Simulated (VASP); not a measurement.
Runs of VASP 6.6.1 on CsH. The structure is that of space group F-43m (No. 216), or close to it. The cells are those of the table. 

```tsv
level	cell	cutoff (eV)	gap on the mesh (eV)	pressure (GPa)
r2SCAN	a = 4.893 Å, angles 60.0°, 2 atoms	550	3.13	0.2
PBE	a = 4.943 Å, angles 60.0°, 2 atoms	500	(a)	0.0
PBE	a = 4.842 Å, angles 60.0°, 2 atoms	500	2.84	0.5
PBE	a = 4.893 Å, angles 60.0°, 2 atoms	500	(b)	0.2
PBE	a = 5.040 Å, angles 60.0°, 2 atoms	500	(c)	-0.3
```

Alike in all rows: task single point; potentials or basis VASP PAW PBE potentials, release 64 (Cs_sv, H); no spin polarisation; k mesh 6 × 6 × 6; smearing gaussian 0.01 eV.

Problem. Estimate the missing entries.

Solution. (a) 2.88; (b) 2.86; (c) 2.90.

Caveats: spin-orbit coupling is left out, which moves the levels of the heavy elements; the PAW data sets were made with another functional, which shifts forces and pressure a little (some runs).

A k mesh can miss the band edges, and the runs leave out spin-orbit coupling on Cs.

Wall times with 2 atoms in the input: PBE single point (4 runs), 33 to 50 s each; r2SCAN single point, 3 min. They ran on one MPI rank of Intel Xeon 8259CL. Launch command: `mpirun -np 1 vasp_std > vasp.out`. This isn't a like-for-like benchmark. The hosts were shared, so the times are rough.
